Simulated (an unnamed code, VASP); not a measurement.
# Al2O3: VASP beside the unnamed code

Contents of INCAR:

```
PREC = Accurate
ENCUT = 520
EDIFF = 1E-7
ISMEAR = 0
SIGMA = 0.05
LREAL = False
LASPH = True
NELM = 60
ALGO = Normal
ISIF = 2
LWAVE = False
LCHARG = True
GGA = PE
LELF = True
LVHAR = True
NBANDS = 35
```

KPOINTS

```
Automatic mesh
0
Gamma
  6 6 6
```

POSCAR

```
Al2O3
1.0
    2.5897113169      1.4951705259      3.7692384980
   -2.5897113169      1.4951705259      3.7692384980
    0.0000000000     -2.9903410518      3.7692384980
Al O
4 6
Direct
    0.8483187546      0.8483187546      0.8483187546
    0.6516812454      0.6516812454      0.6516812454
    0.1516812454      0.1516812454      0.1516812454
    0.3483187546      0.3483187546      0.3483187546
    0.0561574040      0.4438425960      0.7500000000
    0.7500000000      0.0561574040      0.4438425960
    0.4438425960      0.7500000000      0.0561574040
    0.9438425960      0.5561574040      0.2500000000
    0.2500000000      0.9438425960      0.5561574040
    0.5561574040      0.2500000000      0.9438425960
```

Input for the unnamed code:

```yaml
crystal:
  lattice:
    - [2.5897113169, 1.4951705259, 3.769238498]
    - [-2.5897113169, 1.4951705259, 3.769238498]
    - [0.0, -2.9903410518, 3.769238498]
  atoms:
    - { symbol: Al, position: [0.8483187546, 0.8483187546, 0.8483187546] }
    - { symbol: Al, position: [0.6516812454, 0.6516812454, 0.6516812454] }
    - { symbol: Al, position: [0.1516812454, 0.1516812454, 0.1516812454] }
    - { symbol: Al, position: [0.3483187546, 0.3483187546, 0.3483187546] }
    - { symbol: O, position: [0.056157404, 0.443842596, 0.75] }
    - { symbol: O, position: [0.75, 0.056157404, 0.443842596] }
    - { symbol: O, position: [0.443842596, 0.75, 0.056157404] }
    - { symbol: O, position: [0.943842596, 0.556157404, 0.25] }
    - { symbol: O, position: [0.25, 0.943842596, 0.556157404] }
    - { symbol: O, position: [0.556157404, 0.25, 0.943842596] }
basis:
  ecutwfc: 520.0
kpoints:
  mp_grid: { grid: [6, 6, 6] }
hamiltonian:
  xc: pbe
  pseudopotentials: { kind: paw, paw: { folder: soft_1 } }
scf:
  occupations: { method: gaussian, width: 0.05 }
output:
  forces: true
  stress: true
  eigenvalues: true
```

Alike in both runs: task single point; functional PBE; k mesh 6 × 6 × 6; occupations gaussian, width 0.05 eV; no spin polarisation.

|  | VASP | unnamed code |
| --- | --- | --- |
| version | VASP 6.6.1 | unnamed code |
| potentials or method | VASP PAW PBE potentials, release 64 (Al, O) | scalar-relativistic, plane waves, PAW |
| plane-wave cutoff (eV) | 520 | 520 |
| valence electrons in the cell | 48 | 48 |

|  | VASP | unnamed code | unnamed code less VASP |
| --- | --- | --- | --- |
| gap on the k mesh at the Fermi level (eV) | 3.66 | 3.68 | +0.015 |
| least direct gap on the mesh (eV) | 3.66 | 3.68 | +0.015 |
| pressure (GPa) | 2.9 | 2.9 | +0.02 |
| traceless stress, the component that is largest in VASP (GPa) | 57.93 | 57.95 | +0.018 |
| rms of the force components (eV/Å) | 1.455 | 1.449 | -0.0055 |

Atom by atom the forces differ by 0.010 eV/Å (rms over components). The functional is the same, so the differences come from potentials, cutoffs and numerics.

Cost of the runs:

- unnamed code: 7.8 s of wall time on 2 threads of an Arm Neoverse N1, started by `dft run input.yaml --threads 2 --pin off --max-ram 4096MiB --backend cpu --events-out ev --progress --plain --runs-dir out`.

Each time is that of a single run on a host shared with other jobs, which can slow it. A time includes anything else that the run computed. The unnamed code was a development build. These times show the scale of the cost.
